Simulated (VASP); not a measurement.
# PtSeO in VASP: notebook

The runs below take PtSeO through single point, with LDA, PBE.

Program: VASP 6.6.1. These are calculated values, not measurements. Logs are shortened: lines on timing, memory, paths and dates and some standing lists are left out, and cuts for length are marked.

## Step 1: The cell of the first run

The cell holds a slab with vacuum, 3 atoms: a = 3.907 Å, b = 3.907 Å, c = 29.706 Å, α = 90.00°, β = 90.00°, γ = 120.00°.

## Step 2: Single point, LDA

File INCAR:

```
SYSTEM = PtSeO
  PREC = Accurate
  ENCUT = 520
  EDIFF = 1E-6
  ISMEAR = 0
  SIGMA = 0.01
  LREAL = .False.
  LASPH = .True.
  NELM = 60
  ALGO = Normal
  ISIF = 2
  LWAVE = .False.
  LCHARG = .True.
  LDIPOL = .True.
  IDIPOL = 3
  DIPOL = 0.5 0.5 0.303
  GGA = CA
  LELF = .True.
  LVHAR = .True.
  LVACPOTAV = .True.
  NBANDS = 18
```

File KPOINTS:

```
Automatic mesh
0
Gamma
  12 12 1
  0 0 0
```

File POSCAR:

```
PtSeO
1.0
    3.9073366618      0.0000000000      0.0000000000
   -1.9536683309      3.3838528102      0.0000000000
    0.0000000000      0.0000000000     29.7059848384
Pt O Se
1 1 1
Direct
    0.3333333333      0.6666666667      0.3017786080
    0.6666666667      0.3333333333      0.3340202827
    0.6666666667      0.3333333333      0.2731088647
```

Potentials or basis: VASP PAW LDA potentials, release 64 (Pt, O, Se).

Command:

```bash
$ cat potpaw_LDA.64/Pt/POTCAR potpaw_LDA.64/O/POTCAR potpaw_LDA.64/Se/POTCAR > POTCAR
$ mpirun -np 1 vasp_std > vasp.out
```

OUTCAR:

```text
SYSTEM = PtSeO
   PREC = Accurate
   ENCUT = 520
   EDIFF = 1E-6
   ISMEAR = 0
   LREAL = .False.
   LASPH = .True.
   NELM = 60
   ISIF = 2
   GGA = CA

 ion  position               nearest neighbor table
   1  0.333  0.667  0.302-   3 2.41   3 2.41   3 2.41   2 2.45   2 2.45   2 2.45
   2  0.667  0.333  0.334-   3 1.81   1 2.45   1 2.45   1 2.45
   3  0.667  0.333  0.273-   2 1.81   1 2.41   1 2.41   1 2.41

  LATTYP: Found a hexagonal cell.
 ALAT       =     3.9073366618
 C/A-ratio  =     7.6026171814

  Lattice vectors:

 A1 = (   3.9073366618,   0.0000000000,   0.0000000000)
 A2 = (  -1.9536683309,   3.3838528102,   0.0000000000)
 A3 = (   0.0000000000,   0.0000000000,  29.7059848384)

Analysis of symmetry for initial positions (statically):
=====================================================================
 Subroutine PRICEL returns:
 Original cell was already a primitive cell.

 Routine SETGRP: Setting up the symmetry group for a
 hexagonal supercell.

 Subroutine GETGRP returns: Found  6 space group operations
 (whereof  6 operations were pure point group operations)
 out of a pool of 24 trial point group operations.

The static configuration has the point symmetry C_3v.

Analysis of symmetry for dynamics (positions and initial velocities):
=====================================================================
 Subroutine PRICEL returns:
 Original cell was already a primitive cell.

 Routine SETGRP: Setting up the symmetry group for a
 hexagonal supercell.

 Subroutine GETGRP returns: Found  6 space group operations
 (whereof  6 operations were pure point group operations)
 out of a pool of 24 trial point group operations.

The dynamic configuration has the point symmetry C_3v.

 Subroutine INISYM returns: Found  6 space group operations
 (whereof  6 operations are pure point group operations),
 and found     1 'primitive' translations

----------------------------------------------------------------------------------------

                                     Primitive cell

  volume of cell :     392.7681

  direct lattice vectors                    reciprocal lattice vectors
     3.907336662  0.000000000  0.000000000     0.255928804  0.147760564  0.000000000
    -1.953668331  3.383852810  0.000000000     0.000000000  0.295521128  0.000000000
     0.000000000  0.000000000 29.705984838     0.000000000  0.000000000  0.033663250

  length of vectors
     3.907336662  3.907336662 29.705984838     0.295521128  0.295521128  0.033663250

  position of ions in fractional coordinates (direct lattice)
     0.333333333  0.666666667  0.301778608
     0.666666667  0.333333333  0.334020283
     0.666666667  0.333333333  0.273108865

  ion indices of the primitive-cell ions
   primitive index   ion index
                 1           1
                 2           2
                 3           3

----------------------------------------------------------------------------------------

 KPOINTS: Automatic mesh

Automatic generation of k-mesh.
 Grid dimensions read from file:
 generate k-points for:   12   12    1

 Generating k-lattice:

  Cartesian coordinates                     Fractional coordinates (reciprocal lattice)
     0.021327400  0.012313380  0.000000000     0.083333333  0.000000000  0.000000000
     0.000000000  0.024626761  0.000000000     0.000000000  0.083333333  0.000000000
     0.000000000  0.000000000  0.033663250     0.000000000  0.000000000  1.000000000

  Length of vectors
     0.024626761  0.024626761  0.033663250

  Shift w.r.t. Gamma in fractional coordinates (k-lattice)
     0.000000000  0.000000000  0.000000000

 Subroutine IBZKPT returns following result:
 ===========================================

 Found     19 irreducible k-points:

 Following reciprocal coordinates:
            Coordinates               Weight
  0.000000  0.000000  0.000000      1.000000
  0.083333  0.000000  0.000000      6.000000
  0.166667  0.000000  0.000000      6.000000
  0.250000  0.000000  0.000000      6.000000
  0.333333 -0.000000  0.000000      6.000000
  0.416667  0.000000  0.000000      6.000000
[... 11 lines left out ...]
  0.333333  0.250000  0.000000     12.000000
  0.333333  0.333333  0.000000      2.000000
   k-points           NKPTS =     19   k-points in BZ     NKDIM =     19   number of bands    NBANDS=     18
   number of dos      NEDOS =    301   number of ions     NIONS =      3
   total plane-waves  NPLWV = 201600
   dimension x,y,z NGX =    30 NGY =   30 NGZ =  224
   dimension x,y,z NGXF=    60 NGYF=   60 NGZF=  448
   ions per type =               1   1   1
   NGX,Y,Z   is equivalent  to a cutoff of  12.76, 12.76, 12.54 a.u.
   NGXF,Y,Z  is equivalent  to a cutoff of  25.53, 25.53, 25.07 a.u.
 SYSTEM =  PtSeO
   PREC   = accura    normal or accurate (medium, high low for compatibility)
   ISTART =      0    job   : 0-new  1-cont  2-samecut
   ICHARG =      2    charge: 1-file 2-atom 10-const
   ISPIN  =      1    spin polarized calculation?
   LNONCOLLINEAR =      F non collinear calculations
   LSORBIT =      F    spin-orbit coupling
   LASPH  =      T    aspherical Exc in radial PAW
   ENCUT  =  520.0 eV  38.22 Ry    6.18 a.u.   7.27  7.27 55.23*2*pi/ulx,y,z
   NELM   =     60;   NELMIN=  2; NELMDL= -5     # of ELM steps
   EDIFF  = 0.1E-05   stopping-criterion for ELM
   LREAL  =      F    real-space projection
   EDIFFG = 0.1E-04   stopping-criterion for IOM
   NSW    =      0    number of steps for IOM
   IBRION =     -1    ionic relax: 0-MD 1-quasi-New 2-CG
   NFREE  =      0    steps in history (QN), initial steepest desc. (CG)
   ISIF   =      2    stress and relaxation
   ISYM   =      2    0-nonsym 1-usesym 2-fastsym
   POTIM  = 0.5000    time-step for ionic-motion
   TEBEG  =    0.0;   TEEND  =   0.0 temperature during run
   PSTRESS=    0.0 pullay stress
   NELECT =      22.0000    total number of electrons
   NUPDOWN=      -1.0000    fix difference up-down
   EMIN   =  10.00;   EMAX   =-10.00  energy-range for DOS
   EFERMI =   0.00;   METHOD = LEGACY
   ISMEAR =     0;   SIGMA  =   0.01  broadening in eV -4-tet -1-fermi 0-gaus
   EFERMI_NEDOS =   21; number of points for ismear=-14 and -15
   IALGO  =     38    algorithm
   IMIX   =      4    mixing-type and parameters
     AMIX     =   0.40;   BMIX     =  1.00
     AMIX_MAG =   1.60;   BMIX_MAG =  1.00
  volume/ion in A,a.u.               =     130.92       883.51
  Fermi-wavevector in a.u.,A,eV,Ry     =   0.626379  1.183684  5.338249  0.392350
  Thomas-Fermi vector in A             =   1.687611
   LORBIT       =      0    0 simple, 1 ext, 2 COOP (PROOUT), +10 PAW based schemes
   GGA     = CA    functional components
   LHFCALC =     F    Hartree Fock is set to
   AEXX    =    0.0000 exact exchange contribution
   IVDW    =     0    specifies the selected vdW correction
   LEPSILON=     F    determine dielectric tensor
   LRPA    =     F    only Hartree local field effects (RPA)
 non-spin polarized calculation
 Gauss-broadening in eV      SIGMA  =   0.01
  energy-cutoff  :      520.00
  volume of cell :      392.77
 maximum number of plane-waves:     10641
 NGX is ok and might be reduce to    30
   NGX = 15   NGY = 15   NGZ =111

 number of electron      22.0000000 magnetization

 dipolmoment           0.000000      0.000000      0.179294 electrons x Angstroem

 Free energy of the ion-electron system (eV)
  ---------------------------------------------------
  ext. energy  EPLUGINS =         0.00000000
  ---------------------------------------------------
  free energy    TOTEN  =       -16.21076126 eV

  energy without entropy =      -16.21076126  energy(sigma->0) =      -16.21076126

 E-fermi :  -4.0688     XC(G=0):  -1.8245

 val. band max:       -4.1721771144   @ k =   0.0833   0.0833   0.0000
 cond. band min:      -2.8889458662   @ k =   0.1667   0.0833   0.0000
 fundamental gap:      1.2832312482
 Fermi energy:        -4.0688067055

 k-point     1 :       0.0000    0.0000    0.0000
  band No.  band energies     occupation
      1     -23.7081      2.00000
      2     -17.4033      2.00000
      3     -10.4829      2.00000
      4     -10.4829      2.00000
      5      -9.7787      2.00000
      6      -7.5733      2.00000
[... 10 lines left out ...]
     17       1.3547      0.00000
     18       1.5528      0.00000

 k-point     2 :       0.0833    0.0000    0.0000
  band No.  band energies     occupation
      1     -23.6940      2.00000
      2     -17.3882      2.00000
      3     -10.5487      2.00000
      4     -10.4331      2.00000
      5      -9.7415      2.00000
      6      -7.6162      2.00000
[... 10 lines left out ...]
     17       1.5356      0.00000
     18       1.6374      0.00000

 k-point     3 :       0.1667    0.0000    0.0000
  band No.  band energies     occupation
      1     -23.6555      2.00000
      2     -17.3454      2.00000
      3     -10.7061      2.00000
      4     -10.2904      2.00000
      5      -9.6434      2.00000
      6      -7.7260      2.00000
[... 10 lines left out ...]
     17       1.7939      0.00000
     18       1.9681      0.00000

 k-point     4 :       0.2500    0.0000    0.0000
  band No.  band energies     occupation
      1     -23.6029      2.00000
      2     -17.2836      2.00000
      3     -10.8802      2.00000
      4     -10.0765      2.00000
      5      -9.5114      2.00000
      6      -7.8610      2.00000
[... 270 lines left out ...]
      4      -9.8021      2.00000
      5      -9.2210      2.00000
      6      -8.3569      2.00000
[... 10 lines left out ...]
     17       3.3217      0.00000
     18       3.4333      0.00000

 k-point    18 :       0.3333    0.2500    0.0000
  band No.  band energies     occupation
      1     -23.4793      2.00000
      2     -17.1212      2.00000
      3     -10.8468      2.00000
      4      -9.7906      2.00000
      5      -9.1902      2.00000
      6      -8.4254      2.00000
[... 10 lines left out ...]
     17       3.5994      0.00000
     18       3.9131      0.00000

 k-point    19 :       0.3333    0.3333    0.0000
  band No.  band energies     occupation
      1     -23.4725      2.00000
      2     -17.1115      2.00000
      3     -10.7754      2.00000
      4      -9.8357      2.00000
      5      -9.1840      2.00000
      6      -8.4630      2.00000
[... 10 lines left out ...]
     17       4.1944      0.00000
     18       4.5397      0.00000

------------------------ aborting loop because EDIFF is reached ----------------------------------------

  FORCE on cell =-STRESS in cart. coord.  units (eV):
  Direction    XX          YY          ZZ          XY          YZ          ZX
  --------------------------------------------------------------------------------------
  -------------------------------------------------------------------------------------
  Total       -1.3993977     -1.3993977     -0.2991230      0.0000000      0.0000000      0.0000000
  in kB       -5.7084144     -5.7084144     -1.2201806      0.0000000      0.0000000      0.0000000
  external PRESSURE =      -4.2123365 kB  Pullay stress =       0.0000000 kB

 VOLUME and BASIS-vectors are now :
 -----------------------------------------------------------------------------
  energy-cutoff  :      520.00
  volume of cell :      392.77
      direct lattice vectors                 reciprocal lattice vectors
     3.907336662  0.000000000  0.000000000     0.255928804  0.147760564  0.000000000
    -1.953668331  3.383852810  0.000000000     0.000000000  0.295521128  0.000000000
     0.000000000  0.000000000 29.705984838     0.000000000  0.000000000  0.033663250

 POSITION                                       TOTAL-FORCE (eV/Angst)
 -----------------------------------------------------------------------------------
     -0.00000      2.25590      8.96463        -0.000000      0.000000     -0.095272
      1.95367      1.12795      9.92240         0.000000     -0.000000     -0.103782
      1.95367      1.12795      8.11297        -0.000000      0.000000      0.199054
 -----------------------------------------------------------------------------------
    total drift:                               -0.000000      0.000000     -0.000960

  FREE ENERGIE OF THE ION-ELECTRON SYSTEM (eV)
  ---------------------------------------------------
  free  energy   TOTEN  =       -16.2107612630 eV

  energy  without entropy=      -16.2107612630  energy(sigma->0) =      -16.21076126

 vacuum level on the upper side and lower side of the slab         2.596         0.143
```

Wall time 2 min (1 thread of Intel Xeon 6975P-C (Granite Rapids), shared host); peak memory 0.46 GiB.

What came out:

* Free energy: -16.2108 eV
* Largest force: 0.199 eV/Å
* Band gap on the k mesh: 1.28 eV (least direct gap 1.34 eV)

Forces in eV/Å, atoms in the order of the input:
```
Pt   0.000  0.000 -0.095
O    0.000  0.000 -0.104
Se   0.000  0.000  0.199
```

Levels at points of the mesh, in eV from the valence-band top:
| k point | band 7 | band 8 | band 9 | band 10 | band 11 | band 12 | band 13 | band 14 | band 15 | band 16 |
| --- | --- | --- | --- | --- | --- | --- | --- | --- | --- | --- |
| (0.00, 0.00, 0.00) | -3.40 | -1.67 | -0.46 | -0.46 | -0.24 | 1.86 | 1.86 | 2.70 | 4.41 | 4.93 |
| (0.50, 0.00, 0.00) | -3.27 | -2.46 | -2.04 | -1.55 | -0.69 | 1.56 | 2.05 | 4.38 | 5.97 | 6.99 |

Caveat: spin-orbit coupling is left out, which moves the levels of the heavy elements.

## Step 3: Single point, PBE

This run uses another cell than the first one.

File INCAR:

```
SYSTEM = PtSeO
PREC     = Accurate       ! precision mode
ENCUT    = 520            ! plane-wave cutoff, eV
EDIFF    = 1E-6           ! SCF threshold, eV
ISMEAR   = -1             ! smearing method
SIGMA    = 0.02           ! smearing width, eV
LREAL    = .False.        ! projectors in reciprocal space
LASPH    = .True.         ! aspherical terms in the spheres
NELM     = 100            ! most SCF steps
ALGO     = Normal         ! electronic algorithm
ISIF     = 2              ! what is computed and relaxed
LWAVE    = .False.        ! write WAVECAR
LCHARG   = .False.        ! write CHGCAR
LDIPOL   = .True.       
IDIPOL   = 3            
DIPOL    = 0.5 0.5 0.303
GGA      = PE             ! functional
NBANDS   = 18             ! bands
```

KPOINTS is that of step 2.

File POSCAR:

```
PtSeO
1.0
    3.9617861576      0.0000000000      0.0000000000
   -1.9808930788      3.4310074569      0.0000000000
    0.0000000000      0.0000000000     29.7059848384
Pt O Se
1 1 1
Direct
    0.3333333333      0.6666666667      0.3012360662
    0.6666666667      0.3333333333      0.3344805400
    0.6666666667      0.3333333333      0.2731911492
```

Potentials or basis: VASP PAW PBE potentials, release 64 (Pt, O, Se).

Command:

```bash
$ cat potpaw_PBE.64/Pt/POTCAR potpaw_PBE.64/O/POTCAR potpaw_PBE.64/Se/POTCAR > POTCAR
$ mpirun -np 1 vasp_std > vasp.out
```

Wall time 2.4 min (1 thread of Intel Xeon 6975P-C (Granite Rapids), shared host); peak memory 0.58 GiB.

Results (log left out):

| Item | Value |
| --- | --- |
| Free energy | -13.8743 eV |
| Largest force | 0.151 eV/Å |
| Band gap on the k mesh | 1.23 eV (least direct gap 1.35 eV) |

Forces in eV/Å, atoms in the order of the input:
```
Pt   0.000  0.000  0.018
O    0.000  0.000  0.133
Se   0.000  0.000 -0.151
```

Levels at points of the mesh, in eV from the valence-band top:
```tsv
k point	band 8	band 9	band 10	band 11	band 12	band 13	band 14	band 15
(0.00, 0.00, 0.00)	-1.66	-0.52	-0.52	-0.20	1.79	1.79	2.68	4.19
(0.50, 0.00, 0.00)	-2.38	-1.99	-1.53	-0.69	1.43	2.02	4.32	5.92
```

Caveat: spin-orbit coupling is left out, which moves the levels of the heavy elements.
